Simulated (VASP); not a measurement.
# WSeS: single point with PBE+D3(BJ)

WSeS, a slab with vacuum:

```
W S Se
1.0
     3.13600    0.00000    0.00000
    -1.56800    2.71586    0.00000
     0.00000    0.00000   32.00000
W S Se
1 1 1
Direct
  0.00000 0.00000 0.50169
  0.33333 0.66667 0.54738
  0.33333 0.66667 0.45079
```

```json
{
 "Program": "VASP 6.6.1",
 "Task": "single point",
 "Functional": "PBE",
 "Dispersion": "D3(BJ)",
 "Potentials or basis": "VASP PAW PBE potentials, release 64 (W_sv, S, Se)",
 "Cutoff": "400 eV",
 "k mesh": "12 × 12 × 1",
 "Occupations": "gaussian, width 0.02 eV",
 "Spin": "no spin polarisation"
}
```

| Property | Result |
| --- | --- |
| Largest force | 2.695 eV/Å |
| Band gap on the k mesh | 1.89 eV (least direct gap 1.90 eV) |
| Dispersion energy per atom | -0.349 eV |

Forces on the atoms (eV/Å):
```
W    0.000  0.000  0.158
S    0.000  0.000  2.537
Se   0.000  0.000 -2.695
```

Levels at points of the mesh, in eV from the valence-band top:
| k point | band 9 | band 10 | band 11 | band 12 | band 13 | band 14 | band 15 | band 16 | band 17 | band 18 |
| --- | --- | --- | --- | --- | --- | --- | --- | --- | --- | --- |
| (0.00, 0.00, 0.00) | -3.08 | -2.26 | -1.42 | -1.42 | 0.00 | 3.34 | 3.34 | 3.81 | 3.81 | 4.63 |
| (0.50, 0.00, 0.00) | -4.63 | -3.57 | -2.09 | -0.98 | -0.94 | 3.06 | 3.44 | 4.29 | 5.25 | 5.38 |

Run time: 2.7 min on 1 thread of Intel Xeon 8481C (shared host), peak memory 0.3 GiB.

Caveat: spin-orbit coupling is left out, which moves the levels of the heavy elements.
